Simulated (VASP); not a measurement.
# NbSi (F-43m) in VASP: notebook

Runs on NbSi. Level: PBE. Tasks: single point.

All numbers are computed with VASP 6.6.1; they aren't measurements. Logs are shortened: lines on timing, memory, paths and dates and some standing lists are left out, and cuts for length are marked.

### Step 1. The cell of the first run

It takes space group F-43m (No. 216, cubic). The conventional cell has a = 5.160 Å, b = 5.160 Å, c = 5.160 Å, α = 90.00°, β = 90.00°, γ = 90.00°. Within 3.0 Å of Nb (site symmetry -43m) lie 4 Si at 2.23 Å. Si (site symmetry -43m) has 4 Nb at 2.23 Å within 3.0 Å.

### Step 2. Single point, PBE

Input file INCAR:

```
SYSTEM = NbSi
PREC = Accurate
ENCUT = 500
EDIFF = 1E-6
ISMEAR = 0
SIGMA = 0.1
LREAL = .False.
LASPH = .True.
NELM = 120
ALGO = Normal
ISIF = 2
LWAVE = .False.
LCHARG = .False.
GGA = PE
NBANDS = 16
GGA_COMPAT = .False.
```

Input file KPOINTS:

```
Automatic mesh
0
Gamma
  6 6 6
  0 0 0
```

Input file POSCAR:

```
NbSi
1.0
    0.0000000000      2.5800985658      2.5800985658
    2.5800985658      0.0000000000      2.5800985658
    2.5800985658      2.5800985658      0.0000000000
Nb Si
1 1
Direct
    0.0000000000      0.0000000000      0.0000000000
    0.7500000000      0.7500000000      0.7500000000
```

Potentials or basis: VASP PAW PBE potentials, release 64 (Nb_sv, Si).

Command:

```bash
cat potpaw_PBE.64/Nb_sv/POTCAR potpaw_PBE.64/Si/POTCAR > POTCAR
mpirun -np 1 vasp_std > vasp.out
```

OUTCAR:

```text
SYSTEM = NbSi
   PREC = Accurate
   ENCUT = 500
   EDIFF = 1E-6
   ISMEAR = 0
   LREAL = .False.
   LASPH = .True.
   NELM = 120
   ISIF = 2
   GGA = PE

 ion  position               nearest neighbor table
   1  0.000  0.000  0.000-   2 2.23   2 2.23   2 2.23   2 2.23
   2  0.750  0.750  0.750-   1 2.23   1 2.23   1 2.23   1 2.23

  LATTYP: Found a face centered cubic cell.
 ALAT       =     5.1601971316

  Lattice vectors:

 A1 = (   0.0000000000,   2.5800985658,   2.5800985658)
 A2 = (   2.5800985658,   0.0000000000,   2.5800985658)
 A3 = (   2.5800985658,   2.5800985658,   0.0000000000)

Analysis of symmetry for initial positions (statically):
=====================================================================
 Subroutine PRICEL returns:
 Original cell was already a primitive cell.

 Routine SETGRP: Setting up the symmetry group for a
 face centered cubic supercell.

 Subroutine GETGRP returns: Found 24 space group operations
 (whereof 24 operations were pure point group operations)
 out of a pool of 48 trial point group operations.

The static configuration has the point symmetry T_d .

Analysis of symmetry for dynamics (positions and initial velocities):
=====================================================================
 Subroutine PRICEL returns:
 Original cell was already a primitive cell.

 Routine SETGRP: Setting up the symmetry group for a
 face centered cubic supercell.

 Subroutine GETGRP returns: Found 24 space group operations
 (whereof 24 operations were pure point group operations)
 out of a pool of 48 trial point group operations.

The dynamic configuration has the point symmetry T_d .

 Subroutine INISYM returns: Found 24 space group operations
 (whereof 24 operations are pure point group operations),
 and found     1 'primitive' translations

----------------------------------------------------------------------------------------

                                     Primitive cell

  volume of cell :      34.3510

  direct lattice vectors                    reciprocal lattice vectors
     0.000000000  2.580098566  2.580098566    -0.193791046  0.193791046  0.193791046
     2.580098566  0.000000000  2.580098566     0.193791046 -0.193791046  0.193791046
     2.580098566  2.580098566  0.000000000     0.193791046  0.193791046 -0.193791046

  length of vectors
     3.648810384  3.648810384  3.648810384     0.335655938  0.335655938  0.335655938

  position of ions in fractional coordinates (direct lattice)
     0.000000000  0.000000000  0.000000000
     0.750000000  0.750000000  0.750000000

  ion indices of the primitive-cell ions
   primitive index   ion index
                 1           1
                 2           2

----------------------------------------------------------------------------------------

 KPOINTS: Automatic mesh

Automatic generation of k-mesh.
 Grid dimensions read from file:
 generate k-points for:    6    6    6

 Generating k-lattice:

  Cartesian coordinates                     Fractional coordinates (reciprocal lattice)
    -0.032298508  0.032298508  0.032298508     0.166666667  0.000000000  0.000000000
     0.032298508 -0.032298508  0.032298508     0.000000000  0.166666667  0.000000000
     0.032298508  0.032298508 -0.032298508     0.000000000  0.000000000  0.166666667

  Length of vectors
     0.055942656  0.055942656  0.055942656

  Shift w.r.t. Gamma in fractional coordinates (k-lattice)
     0.000000000  0.000000000  0.000000000

 Subroutine IBZKPT returns following result:
 ===========================================

 Found     16 irreducible k-points:

 Following reciprocal coordinates:
            Coordinates               Weight
  0.000000  0.000000  0.000000      1.000000
  0.166667  0.000000  0.000000      8.000000
  0.333333  0.000000  0.000000      8.000000
  0.500000  0.000000  0.000000      4.000000
  0.166667  0.166667  0.000000      6.000000
  0.333333  0.166667  0.000000     24.000000
[... 8 lines left out ...]
 -0.333333  0.333333  0.166667     24.000000
 -0.333333  0.500000  0.166667     12.000000
   k-points           NKPTS =     16   k-points in BZ     NKDIM =     16   number of bands    NBANDS=     16
   number of dos      NEDOS =    301   number of ions     NIONS =      2
   total plane-waves  NPLWV =  21952
   dimension x,y,z NGX =    28 NGY =   28 NGZ =   28
   dimension x,y,z NGXF=    56 NGYF=   56 NGZF=   56
   ions per type =               1   1
   NGX,Y,Z   is equivalent  to a cutoff of  12.76, 12.76, 12.76 a.u.
   NGXF,Y,Z  is equivalent  to a cutoff of  25.51, 25.51, 25.51 a.u.
 SYSTEM =  NbSi
   PREC   = accura    normal or accurate (medium, high low for compatibility)
   ISTART =      0    job   : 0-new  1-cont  2-samecut
   ICHARG =      2    charge: 1-file 2-atom 10-const
   ISPIN  =      1    spin polarized calculation?
   LNONCOLLINEAR =      F non collinear calculations
   LSORBIT =      F    spin-orbit coupling
   LASPH  =      T    aspherical Exc in radial PAW
   ENCUT  =  500.0 eV  36.75 Ry    6.06 a.u.   6.65  6.65  6.65*2*pi/ulx,y,z
   NELM   =    120;   NELMIN=  2; NELMDL= -5     # of ELM steps
   EDIFF  = 0.1E-05   stopping-criterion for ELM
   LREAL  =      F    real-space projection
   EDIFFG = 0.1E-04   stopping-criterion for IOM
   NSW    =      0    number of steps for IOM
   IBRION =     -1    ionic relax: 0-MD 1-quasi-New 2-CG
   NFREE  =      0    steps in history (QN), initial steepest desc. (CG)
   ISIF   =      2    stress and relaxation
   ISYM   =      2    0-nonsym 1-usesym 2-fastsym
   POTIM  = 0.5000    time-step for ionic-motion
   TEBEG  =    0.0;   TEEND  =   0.0 temperature during run
   PSTRESS=    0.0 pullay stress
   NELECT =      17.0000    total number of electrons
   NUPDOWN=      -1.0000    fix difference up-down
   EMIN   =  10.00;   EMAX   =-10.00  energy-range for DOS
   EFERMI =   0.00;   METHOD = LEGACY
   ISMEAR =     0;   SIGMA  =   0.10  broadening in eV -4-tet -1-fermi 0-gaus
   EFERMI_NEDOS =   21; number of points for ismear=-14 and -15
   IALGO  =     38    algorithm
   IMIX   =      4    mixing-type and parameters
     AMIX     =   0.40;   BMIX     =  1.00
     AMIX_MAG =   1.60;   BMIX_MAG =  1.00
  volume/ion in A,a.u.               =      17.18       115.91
  Fermi-wavevector in a.u.,A,eV,Ry     =   1.294926  2.447055 22.814691  1.676833
  Thomas-Fermi vector in A             =   2.426478
   LORBIT       =      0    0 simple, 1 ext, 2 COOP (PROOUT), +10 PAW based schemes
   GGA     = PE    functional components
   LHFCALC =     F    Hartree Fock is set to
   AEXX    =    0.0000 exact exchange contribution
   IVDW    =     0    specifies the selected vdW correction
   LEPSILON=     F    determine dielectric tensor
   LRPA    =     F    only Hartree local field effects (RPA)
 non-spin polarized calculation
 Gauss-broadening in eV      SIGMA  =   0.10
  energy-cutoff  :      500.00
  volume of cell :       34.35
 maximum number of plane-waves:       893
 NGX is ok and might be reduce to    28

 number of electron      17.0000001 magnetization

 Free energy of the ion-electron system (eV)
  ---------------------------------------------------
  ext. energy  EPLUGINS =         0.00000000
  ---------------------------------------------------
  free energy    TOTEN  =       -12.20927786 eV

  energy without entropy =      -12.20076562  energy(sigma->0) =      -12.20502174

 E-fermi :   9.1108     XC(G=0): -11.3028

 val. band max:        9.0989604387   @ k =   0.5000   0.5000   0.0000
 cond. band min:       9.1812224122   @ k =   0.5000   0.3333   0.0000
 fundamental gap:      0.0822619735
 Fermi energy:         9.1108354675

 k-point     1 :       0.0000    0.0000    0.0000
  band No.  band energies     occupation
      1     -45.1269      2.00000
      2     -21.3173      2.00000
      3     -21.3173      2.00000
      4     -21.3173      2.00000
      5      -0.4108      2.00000
      6       6.3267      2.00000
[... 8 lines left out ...]
     15      21.8521      0.00000
     16      21.8521      0.00000

 k-point     2 :       0.1667    0.0000    0.0000
  band No.  band energies     occupation
      1     -45.1222      2.00000
      2     -21.3768      2.00000
      3     -21.3255      2.00000
      4     -21.3255      2.00000
      5       0.0625      2.00000
      6       6.0147      2.00000
[... 8 lines left out ...]
     15      19.5285      0.00000
     16      20.7352      0.00000

 k-point     3 :       0.3333    0.0000    0.0000
  band No.  band energies     occupation
      1     -45.1127      2.00000
      2     -21.4936      2.00000
      3     -21.3420      2.00000
      4     -21.3420      2.00000
      5       1.1061      2.00000
      6       5.7047      2.00000
[... 8 lines left out ...]
     15      20.5926      0.00000
     16      21.0307      0.00000

 k-point     4 :       0.5000    0.0000    0.0000
  band No.  band energies     occupation
      1     -45.1080      2.00000
      2     -21.5509      2.00000
      3     -21.3502      2.00000
      4     -21.3502      2.00000
      5       1.6625      2.00000
      6       5.8347      2.00000
[... 8 lines left out ...]
     15      21.8848      0.00000
     16      21.8848      0.00000
[... 172 lines left out ...]
 k-point    14 :       0.5000    0.3333    0.1667
  band No.  band energies     occupation
      1     -45.1064      2.00000
      2     -21.4961      2.00000
      3     -21.4102      2.00000
      4     -21.3694      2.00000
      5       1.8881      2.00000
      6       5.3612      2.00000
[... 8 lines left out ...]
     15      19.7578      0.00000
     16      21.1637      0.00000

 k-point    15 :      -0.3333    0.3333    0.1667
  band No.  band energies     occupation
      1     -45.1033      2.00000
      2     -21.5057      2.00000
      3     -21.4369      2.00000
      4     -21.3821      2.00000
      5       2.2910      2.00000
      6       5.6060      2.00000
[... 8 lines left out ...]
     15      20.3692      0.00000
     16      21.5170      0.00000

 k-point    16 :      -0.3333    0.5000    0.1667
  band No.  band energies     occupation
      1     -45.1017      2.00000
      2     -21.5133      2.00000
      3     -21.4328      2.00000
      4     -21.4021      2.00000
      5       2.4856      2.00000
      6       5.0404      2.00000
[... 8 lines left out ...]
     15      20.2184      0.00000
     16      20.8868      0.00000

------------------------ aborting loop because EDIFF is reached ----------------------------------------

  FORCE on cell =-STRESS in cart. coord.  units (eV):
  Direction    XX          YY          ZZ          XY          YZ          ZX
  --------------------------------------------------------------------------------------
  -------------------------------------------------------------------------------------
  Total       10.4344658     10.4344658     10.4344658      0.0000000      0.0000000     -0.0000000
  in kB      486.6782228    486.6782228    486.6782228      0.0000000      0.0000000     -0.0000000
  external PRESSURE =     486.6782228 kB  Pullay stress =       0.0000000 kB

 VOLUME and BASIS-vectors are now :
 -----------------------------------------------------------------------------
  energy-cutoff  :      500.00
  volume of cell :       34.35
      direct lattice vectors                 reciprocal lattice vectors
     0.000000000  2.580098566  2.580098566    -0.193791046  0.193791046  0.193791046
     2.580098566  0.000000000  2.580098566     0.193791046 -0.193791046  0.193791046
     2.580098566  2.580098566  0.000000000     0.193791046  0.193791046 -0.193791046

 POSITION                                       TOTAL-FORCE (eV/Angst)
 -----------------------------------------------------------------------------------
      0.00000      0.00000      0.00000        -0.000000     -0.000000     -0.000000
      3.87015      3.87015      3.87015         0.000000      0.000000      0.000000
 -----------------------------------------------------------------------------------
    total drift:                               -0.000000     -0.000000     -0.000000

  FREE ENERGIE OF THE ION-ELECTRON SYSTEM (eV)
  ---------------------------------------------------
  free  energy   TOTEN  =       -12.2092778587 eV

  energy  without entropy=      -12.2007656156  energy(sigma->0) =      -12.20502174
```

It took 13 s on 1 thread of Intel Xeon 8481C, shared host; peak memory 0.15 GiB.

What came out:

| Item | Value |
| --- | --- |
| Free energy | -12.2093 eV |
| Pressure | 48.7 GPa |
| Band gap on the k mesh | zero (an odd number of electrons rules out a gap without spin polarisation) |

Caveat: the cell stands under pressure; an odd number of electrons without spin polarisation forces a metal; a magnetic or distorted state may lie lower.

### Step 3. Single point, PBE

This run uses another cell than the first one, of 23.92 Å³/atom.

Input file INCAR:

```
SYSTEM = NbSi
PREC     = Accurate       ! precision mode
ENCUT    = 500            ! plane-wave cutoff, eV
EDIFF    = 1E-6           ! SCF threshold, eV
ISMEAR   = 0              ! smearing method
SIGMA    = 0.1            ! smearing width, eV
LREAL    = .False.        ! projectors in reciprocal space
LASPH    = .True.         ! aspherical terms in the spheres
NELM     = 120            ! most SCF steps
ALGO     = Normal         ! electronic algorithm
ISIF     = 2              ! what is computed and relaxed
LWAVE    = .False.        ! write WAVECAR
LCHARG   = .False.        ! write CHGCAR
GGA      = PE             ! functional
NBANDS   = 16             ! bands
GGA_COMPAT= .False.
```

Input file KPOINTS:

```
regular mesh
0
Gamma
  6 6 6
  0 0 0
```

Input file POSCAR:

```
NbSi
1.0
    0.0000000000      2.8812968047      2.8812968047
    2.8812968047      0.0000000000      2.8812968047
    2.8812968047      2.8812968047      0.0000000000
Nb Si
1 1
Direct
    0.0000000000      0.0000000000      0.0000000000
    0.7500000000      0.7500000000      0.7500000000
```

Potentials or basis: VASP PAW PBE potentials, release 64 (Nb_sv, Si).

Command:

```bash
cat potpaw_PBE.64/Nb_sv/POTCAR potpaw_PBE.64/Si/POTCAR > POTCAR
mpirun -np 1 vasp_std > vasp.out
```

Run time: 9.5 s. Hardware: 1 thread of Intel Xeon 8481C, shared host; peak memory 0.17 GiB.

Results (log left out):

```yaml
Free_energy: -13.8447 eV
Pressure: 0.2 GPa
Band_gap_on_the_k_mesh: zero (an odd number of electrons rules out a gap without spin polarisation)
```

Levels at points of the mesh, in eV from the Fermi level:
```tsv
k point	band 5	band 6	band 7	band 8	band 9	band 10	band 11	band 12
(0.00, 0.00, 0.00)	-8.32	-2.07	-2.07	-2.07	0.48	0.48	5.00	6.85
(0.50, 0.00, 0.00)	-6.91	-2.72	-1.69	-1.69	0.91	0.91	1.30	4.53
(0.50, 0.50, 0.00)	-6.40	-3.38	-0.47	-0.42	-0.42	1.38	1.57	2.18
```

Caveat: an odd number of electrons without spin polarisation forces a metal; a magnetic or distorted state may lie lower.

The gap in the log of VASP goes by the Fermi energy; the results here count the filled bands.